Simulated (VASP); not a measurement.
# Ti4Mo (I4/m) in VASP: further runs

The runs below take Ti4Mo through single point, with PBE.

Everything below comes from runs of VASP 6.6.1. Logs are shortened: lines on timing, memory, paths and dates and some standing lists are left out, and cuts for length are marked.

## 1. The cell of the first run

Symmetry: I4/m, No. 87, tetragonal system. Conventional cell: a = 7.171 Å, b = 7.171 Å, c = 3.186 Å, α = 90.00°, β = 90.00°, γ = 90.00°. Within 3.5 Å of Ti (site symmetry m) lie 3 Mo at 2.66 to 3.33 Å and 11 Ti at 2.82 to 3.38 Å. Mo (site symmetry 4/m) has 12 Ti at 2.66 to 3.33 Å and 2 Mo at 3.19 Å within 3.5 Å.

## 2. Single point, PBE (16.39 Å³/atom)

File INCAR:

```
PREC = Accurate ; ENCUT = 520
EDIFF = 1E-6 ; ISMEAR = 0
SIGMA = 0.1 ; LREAL = False
LASPH = True ; NELM = 60
ALGO = Fast ; ISIF = 2
LWAVE = False ; LCHARG = True
GGA = PE ; LELF = True
LVHAR = True ; NBANDS = 39
```

File KPOINTS:

```
Automatic mesh
0
Gamma
  10 10 10
```

File POSCAR:

```
Ti4Mo
1.0
   -3.5857327593      3.5857327593      1.5931678383
    3.5857327593     -3.5857327593      1.5931678383
    3.5857327593      3.5857327593     -1.5931678383
Ti Mo
4 1
Direct
    0.2178471943      0.5907011482      0.8085483425
    0.5907011482      0.7821528057      0.3728539539
    0.4092988518      0.2178471943      0.6271460461
    0.7821528057      0.4092988518      0.1914516575
    0.0000000000      0.0000000000      0.0000000000
```

Potentials or basis: VASP PAW PBE potentials, release 64 (Ti_sv, Mo_sv).

Run with:

```bash
> cat potpaw_PBE.64/Ti_sv/POTCAR potpaw_PBE.64/Mo_sv/POTCAR > POTCAR
> mpirun -np 1 vasp_std > vasp.out
```

OUTCAR:

```text
PREC = Accurate
   ENCUT = 520
   EDIFF = 1E-6
   ISMEAR = 0
   LREAL = False
   LASPH = True
   NELM = 60
   ISIF = 2
   GGA = PE

 ion  position               nearest neighbor table
   1  0.218  0.591  0.809-   5 2.66   5 2.66   4 2.82   4 2.82   3 2.88   3 2.88   2 2.88   2 2.88

   2  0.591  0.782  0.373-   5 2.66   5 2.66   3 2.82   3 2.82   4 2.88   4 2.88   1 2.88   1 2.88

   3  0.409  0.218  0.627-   5 2.66   5 2.66   2 2.82   2 2.82   1 2.88   1 2.88   4 2.88   4 2.88

   4  0.782  0.409  0.191-   5 2.66   5 2.66   1 2.82   1 2.82   2 2.88   2 2.88   3 2.88   3 2.88

   5  0.000  0.000  0.000-   1 2.66   4 2.66   4 2.66   1 2.66   3 2.66   2 2.66   2 2.66   3 2.66

  LATTYP: Found a body centered tetragonal cell.
 ALAT       =     7.1714655186
 C/A-ratio  =     0.4443074666

  Lattice vectors:

 A1 = (  -3.5857327593,   3.5857327593,   1.5931678383)
 A2 = (   3.5857327593,  -3.5857327593,   1.5931678383)
 A3 = (   3.5857327593,   3.5857327593,  -1.5931678383)

Analysis of symmetry for initial positions (statically):
=====================================================================
 Subroutine PRICEL returns:
 Original cell was already a primitive cell.

 Routine SETGRP: Setting up the symmetry group for a
 body centered tetragonal supercell.

 Subroutine GETGRP returns: Found  8 space group operations
 (whereof  8 operations were pure point group operations)
 out of a pool of 16 trial point group operations.

The static configuration has the point symmetry C_4h.

Analysis of symmetry for dynamics (positions and initial velocities):
=====================================================================
 Subroutine PRICEL returns:
 Original cell was already a primitive cell.

 Routine SETGRP: Setting up the symmetry group for a
 body centered tetragonal supercell.

 Subroutine GETGRP returns: Found  8 space group operations
 (whereof  8 operations were pure point group operations)
 out of a pool of 16 trial point group operations.

The dynamic configuration has the point symmetry C_4h.

 Subroutine INISYM returns: Found  8 space group operations
 (whereof  8 operations are pure point group operations),
 and found     1 'primitive' translations

----------------------------------------------------------------------------------------

                                     Primitive cell

  volume of cell :      81.9365

  direct lattice vectors                    reciprocal lattice vectors
    -3.585732759  3.585732759  1.593167838     0.000000000  0.139441513  0.313840129
     3.585732759 -3.585732759  1.593167838     0.139441513  0.000000000  0.313840129
     3.585732759  3.585732759 -1.593167838     0.139441513  0.139441513  0.000000000

  length of vectors
     5.315368529  5.315368529  5.315368529     0.343423299  0.343423299  0.197200078

  position of ions in fractional coordinates (direct lattice)
     0.217847194  0.590701148  0.808548343
     0.590701148  0.782152806  0.372853954
     0.409298852  0.217847194  0.627146046
     0.782152806  0.409298852  0.191451657
     0.000000000  0.000000000  0.000000000

  ion indices of the primitive-cell ions
   primitive index   ion index
                 1           1
                 2           2
                 3           3
                 4           4
                 5           5

----------------------------------------------------------------------------------------

 KPOINTS: Automatic mesh

Automatic generation of k-mesh.
 Grid dimensions read from file:
 generate k-points for:   10   10   10

 Generating k-lattice:

  Cartesian coordinates                     Fractional coordinates (reciprocal lattice)
     0.000000000  0.013944151  0.031384013     0.100000000 -0.000000000  0.000000000
     0.013944151  0.000000000  0.031384013    -0.000000000  0.100000000  0.000000000
     0.013944151  0.013944151  0.000000000     0.000000000  0.000000000  0.100000000

  Length of vectors
     0.034342330  0.034342330  0.019720008

  Shift w.r.t. Gamma in fractional coordinates (k-lattice)
     0.000000000  0.000000000  0.000000000

 Subroutine IBZKPT returns following result:
 ===========================================

 Found    144 irreducible k-points:

 Following reciprocal coordinates:
            Coordinates               Weight
  0.000000  0.000000  0.000000      1.000000
  0.100000 -0.000000  0.000000      8.000000
  0.200000 -0.000000  0.000000      8.000000
  0.300000  0.000000  0.000000      8.000000
  0.400000  0.000000  0.000000      8.000000
  0.500000  0.000000  0.000000      4.000000
[... 16 lines left out ...]
  0.200000  0.200000  0.000000      8.000000
  0.300000  0.200000  0.000000      8.000000
 [... further k-points ...]
   k-points           NKPTS =    144   k-points in BZ     NKDIM =    144   number of bands    NBANDS=     39
   number of dos      NEDOS =    301   number of ions     NIONS =      5
   total plane-waves  NPLWV =  64000
   dimension x,y,z NGX =    40 NGY =   40 NGZ =   40
   dimension x,y,z NGXF=    80 NGYF=   80 NGZF=   80
   ions per type =               4   1
   NGX,Y,Z   is equivalent  to a cutoff of  12.51, 12.51, 12.51 a.u.
   NGXF,Y,Z  is equivalent  to a cutoff of  25.02, 25.02, 25.02 a.u.
 SYSTEM =  unknown system
   PREC   = accura    normal or accurate (medium, high low for compatibility)
   ISTART =      0    job   : 0-new  1-cont  2-samecut
   ICHARG =      2    charge: 1-file 2-atom 10-const
   ISPIN  =      1    spin polarized calculation?
   LNONCOLLINEAR =      F non collinear calculations
   LSORBIT =      F    spin-orbit coupling
   LASPH  =      T    aspherical Exc in radial PAW
   ENCUT  =  520.0 eV  38.22 Ry    6.18 a.u.   9.88  9.88  9.88*2*pi/ulx,y,z
   NELM   =     60;   NELMIN=  2; NELMDL= -5     # of ELM steps
   EDIFF  = 0.1E-05   stopping-criterion for ELM
   LREAL  =      F    real-space projection
   EDIFFG = 0.1E-04   stopping-criterion for IOM
   NSW    =      0    number of steps for IOM
   IBRION =     -1    ionic relax: 0-MD 1-quasi-New 2-CG
   NFREE  =      0    steps in history (QN), initial steepest desc. (CG)
   ISIF   =      2    stress and relaxation
   ISYM   =      2    0-nonsym 1-usesym 2-fastsym
   POTIM  = 0.5000    time-step for ionic-motion
   TEBEG  =    0.0;   TEEND  =   0.0 temperature during run
   PSTRESS=    0.0 pullay stress
   NELECT =      62.0000    total number of electrons
   NUPDOWN=      -1.0000    fix difference up-down
   EMIN   =  10.00;   EMAX   =-10.00  energy-range for DOS
   EFERMI =   0.00;   METHOD = LEGACY
   ISMEAR =     0;   SIGMA  =   0.10  broadening in eV -4-tet -1-fermi 0-gaus
   EFERMI_NEDOS =   21; number of points for ismear=-14 and -15
   IALGO  =     68    algorithm
   IMIX   =      4    mixing-type and parameters
     AMIX     =   0.40;   BMIX     =  1.00
     AMIX_MAG =   1.60;   BMIX_MAG =  1.00
  volume/ion in A,a.u.               =      16.39       110.59
  Fermi-wavevector in a.u.,A,eV,Ry     =   1.491808  2.819108 30.279646  2.225491
  Thomas-Fermi vector in A             =   2.604416
   LORBIT       =      0    0 simple, 1 ext, 2 COOP (PROOUT), +10 PAW based schemes
   GGA     = PE    functional components
   LHFCALC =     F    Hartree Fock is set to
   AEXX    =    0.0000 exact exchange contribution
   IVDW    =     0    specifies the selected vdW correction
   LEPSILON=     F    determine dielectric tensor
   LRPA    =     F    only Hartree local field effects (RPA)
 non-spin polarized calculation
 RMM-DIIS sequential band-by-band and
 Gauss-broadening in eV      SIGMA  =   0.10
  energy-cutoff  :      520.00
  volume of cell :       81.94
 maximum number of plane-waves:      2230
   NGX = 19   NGY = 19   NGZ = 19

 number of electron      62.0000002 magnetization

 Free energy of the ion-electron system (eV)
  ---------------------------------------------------
  ext. energy  EPLUGINS =         0.00000000
  ---------------------------------------------------
  free energy    TOTEN  =       -42.46347504 eV

  energy without entropy =      -42.41959264  energy(sigma->0) =      -42.44153384

 E-fermi :   9.1712     XC(G=0): -12.0196

 val. band max:        9.1710374310   @ k =  -0.1000   0.4000  -0.0000
 cond. band min:       9.1727697181   @ k =  -0.4000   0.2000   0.0000
 fundamental gap:      0.0017322871
 Fermi energy:         9.1712231621

 k-point     1 :       0.0000    0.0000    0.0000
  band No.  band energies     occupation
      1     -50.6813      2.00000
      2     -47.2803      2.00000
      3     -47.1672      2.00000
      4     -47.1672      2.00000
      5     -47.1665      2.00000
      6     -24.9789      2.00000
[... 31 lines left out ...]
     38      10.9468      0.00000
     39      10.9530      0.00000

 k-point     2 :       0.1000   -0.0000    0.0000
  band No.  band energies     occupation
      1     -50.6791      2.00000
      2     -47.2752      2.00000
      3     -47.1737      2.00000
      4     -47.1674      2.00000
      5     -47.1602      2.00000
      6     -24.9739      2.00000
[... 31 lines left out ...]
     38      11.0696      0.00000
     39      11.1814      0.00000

 k-point     3 :       0.2000   -0.0000    0.0000
  band No.  band energies     occupation
      1     -50.6732      2.00000
      2     -47.2607      2.00000
      3     -47.1788      2.00000
      4     -47.1684      2.00000
      5     -47.1565      2.00000
      6     -24.9613      2.00000
[... 31 lines left out ...]
     38      11.3362      0.00000
     39      11.4127      0.00000

 k-point     4 :       0.3000    0.0000    0.0000
  band No.  band energies     occupation
      1     -50.6660      2.00000
      2     -47.2392      2.00000
      3     -47.1814      2.00000
      4     -47.1704      2.00000
      5     -47.1582      2.00000
      6     -25.0028      2.00000
[... 31 lines left out ...]
     38      11.5414      0.00000
     39      11.6626      0.00000
[... 754 lines left out ...]
     38      10.9037      0.00000
     39      10.9915      0.00000

 k-point    23 :       0.2000    0.2000    0.0000
  band No.  band energies     occupation
      1     -50.6601      2.00000
      2     -47.2189      2.00000
      3     -47.1805      2.00000
      4     -47.1726      2.00000
      5     -47.1648      2.00000
      6     -25.0827      2.00000
[... 31 lines left out ...]
     38      11.6059      0.00000
     39      11.9208      0.00000

 k-point    24 :       0.3000    0.2000    0.0000
  band No.  band energies     occupation
      1     -50.6578      2.00000
      2     -47.1979      2.00000
      3     -47.1834      2.00000
      4     -47.1824      2.00000
      5     -47.1686      2.00000
      6     -25.1107      2.00000
[... 31 lines left out ...]
     38      11.8202      0.00000
     39      12.2659      0.00000

 [... further k-points ...]

------------------------ aborting loop because EDIFF is reached ----------------------------------------

  FORCE on cell =-STRESS in cart. coord.  units (eV):
  Direction    XX          YY          ZZ          XY          YZ          ZX
  --------------------------------------------------------------------------------------
  -------------------------------------------------------------------------------------
  Total        1.8811992      1.8811992      1.8213665     -0.0000001     -0.0000000      0.0000000
  in kB       36.7847671     36.7847671     35.6148054     -0.0000023     -0.0000000      0.0000000
  external PRESSURE =      36.3947799 kB  Pullay stress =       0.0000000 kB

 VOLUME and BASIS-vectors are now :
 -----------------------------------------------------------------------------
  energy-cutoff  :      520.00
  volume of cell :       81.94
      direct lattice vectors                 reciprocal lattice vectors
    -3.585732759  3.585732759  1.593167838     0.000000000  0.139441513  0.313840129
     3.585732759 -3.585732759  1.593167838     0.139441513  0.000000000  0.313840129
     3.585732759  3.585732759 -1.593167838     0.139441513  0.139441513  0.000000000

 POSITION                                       TOTAL-FORCE (eV/Angst)
 -----------------------------------------------------------------------------------
      4.23619      1.56228     -0.00000         0.005326     -0.014402     -0.000000
      2.02345      0.65046      1.59317         0.014402      0.005326     -0.000000
      1.56228      2.93527      0.00000        -0.014402     -0.005326      0.000000
     -0.65046      2.02345      1.59317        -0.005326      0.014402      0.000000
      0.00000      0.00000      0.00000        -0.000000     -0.000000      0.000000
 -----------------------------------------------------------------------------------
    total drift:                               -0.000000     -0.000000      0.000000

  FREE ENERGIE OF THE ION-ELECTRON SYSTEM (eV)
  ---------------------------------------------------
  free  energy   TOTEN  =       -42.4634750438 eV

  energy  without entropy=      -42.4195926416  energy(sigma->0) =      -42.44153384
```

Run time: 34 min. Hardware: 1 thread of Intel Xeon Platinum 8259CL at 2.50GHz (Skylake/Cascade Lake), shared host; peak memory 0.52 GiB.

Results:

- Free energy: -42.4635 eV
- Pressure: 3.6 GPa
- Largest force: 0.015 eV/Å
- Band gap on the k mesh: zero (bands 31 and 32 overlap by 0.91 eV)

Forces in eV/Å, atoms in the order of the input:
```
Ti   0.005 -0.014  0.000
Ti   0.014  0.005  0.000
Ti  -0.014 -0.005  0.000
Ti  -0.005  0.014  0.000
Mo   0.000  0.000  0.000
```

Levels at points of the mesh, in eV from the Fermi level:
| k point | band 27 | band 28 | band 29 | band 30 | band 31 | band 32 | band 33 | band 34 | band 35 | band 36 |
| --- | --- | --- | --- | --- | --- | --- | --- | --- | --- | --- |
| (0.00, 0.00, 0.00) | -0.75 | -0.45 | -0.45 | -0.39 | -0.39 | 0.87 | 0.91 | 1.06 | 1.10 | 1.10 |
| (0.50, 0.00, 0.00) | -1.25 | -0.78 | -0.55 | -0.37 | -0.11 | -0.08 | -0.03 | 0.73 | 1.50 | 1.92 |
| (0.50, 0.50, 0.00) | -1.10 | -1.09 | -0.31 | 0.26 | 0.66 | 0.71 | 1.03 | 1.62 | 1.66 | 1.92 |
| (0.50, 0.50, 0.50) | -0.75 | -0.75 | -0.43 | -0.32 | 0.24 | 0.42 | 0.42 | 0.76 | 1.80 | 1.80 |

Caveat: the cell stands under pressure.

## 3. Single point, PBE

This run uses another cell than the first one, of 16.89 Å³/atom.

File INCAR:

```
SYSTEM = Ti4Mo
ALGO = Fast
EDIFF = 1E-6
ENCUT = 520
GGA = PE
ISIF = 2
ISMEAR = 0
LASPH = .TRUE.
LCHARG = .FALSE.
LREAL = .FALSE.
LWAVE = .FALSE.
NBANDS = 39
NELM = 80
PREC = Accurate
SIGMA = 0.1
```

File KPOINTS:

```
k-points
0
G
  10 10 10
  0 0 0
```

File POSCAR:

```
Ti4Mo
1.0
   -3.6271733030      3.6271733030      1.6051256014
    3.6271733030     -3.6271733030      1.6051256014
    3.6271733030      3.6271733030     -1.6051256014
Ti Mo
4 1
Direct
    0.2195397095      0.5905996348      0.8101393444
    0.5905996348      0.7804602905      0.3710599253
    0.4094003652      0.2195397095      0.6289400747
    0.7804602905      0.4094003652      0.1898606556
    0.0000000000      0.0000000000      0.0000000000
```

Potentials or basis: VASP PAW PBE potentials, release 64 (Ti_sv, Mo_sv).

Run with:

```bash
> cat potpaw_PBE.64/Ti_sv/POTCAR potpaw_PBE.64/Mo_sv/POTCAR > POTCAR
> mpirun -np 1 vasp_std > vasp.out
```

Wall time 32 min (1 thread of Intel Xeon Platinum 8259CL at 2.50GHz (Skylake/Cascade Lake), shared host); peak memory 0.53 GiB.

The run converged. Its results:

```yaml
Free_energy: -42.4917 eV
Pressure: -0.1 GPa
Largest_force: 0.012 eV/Å
Band_gap_on_the_k_mesh: zero (bands 31 and 32 overlap by 0.84 eV)
```

Forces in eV/Å, atoms in the order of the input:
```
Ti   0.004 -0.012  0.000
Ti   0.012  0.004  0.000
Ti  -0.012 -0.004  0.000
Ti  -0.004  0.012  0.000
Mo   0.000  0.000  0.000
```

Levels at points of the mesh, in eV from the Fermi level:
| k point | band 27 | band 28 | band 29 | band 30 | band 31 | band 32 | band 33 | band 34 | band 35 | band 36 |
| --- | --- | --- | --- | --- | --- | --- | --- | --- | --- | --- |
| (0.00, 0.00, 0.00) | -0.73 | -0.43 | -0.43 | -0.38 | -0.38 | 0.85 | 0.92 | 1.06 | 1.08 | 1.08 |
| (0.50, 0.00, 0.00) | -1.21 | -0.76 | -0.55 | -0.34 | -0.11 | -0.08 | -0.04 | 0.72 | 1.42 | 1.83 |
| (0.50, 0.50, 0.00) | -1.04 | -1.02 | -0.31 | 0.25 | 0.62 | 0.71 | 0.93 | 1.56 | 1.61 | 1.83 |
| (0.50, 0.50, 0.50) | -0.72 | -0.72 | -0.44 | -0.35 | 0.26 | 0.43 | 0.43 | 0.80 | 1.70 | 1.70 |
